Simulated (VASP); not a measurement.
The system is CuI.

```
Cu I
1.0
     0.00000    2.95179    2.95179
     2.95179    0.00000    2.95179
     2.95179    2.95179    0.00000
Cu I
1 1
Direct
  0.00000 0.00000 0.00000
  0.25000 0.25000 0.25000
```

This cell differs from its parent crystal: strain -2.0%.

Base run:

```yaml
Program: VASP 6.6.1
Functional: PBE
Potentials_or_basis: VASP PAW PBE potentials, release 64 (Cu, I)
Cutoff: 520 eV
k_mesh: 8 × 8 × 8
Occupations: fermi-dirac, width 0.02 eV
Spin: no spin polarisation
```

Its results: band gap on the k mesh 1.37 eV; pressure 4.3 GPa.

Task: The run is repeated on the same cell with these changes: functional from PBE to r2SCAN; occupations from fermi-dirac, width 0.02 eV to gaussian, width 0.01 eV. What comes out?

Result: Band gap on the k mesh 1.86 eV; pressure 3.0 GPa.

Caveats: the cell stands under pressure; spin-orbit coupling is left out, which moves the levels of the heavy elements; the PAW data sets were made with another functional, which shifts forces and pressure a little (at least some runs).

Wall time of the runs with 2 atoms in the input: PBE single point, 8.8 s; r2SCAN single point, 29 s. They ran on one MPI rank of Intel Xeon 6975P-C (Granite Rapids). Launch command: `mpirun -np 1 vasp_std > vasp.out`. This isn't a like-for-like benchmark. The hosts were shared with other jobs.
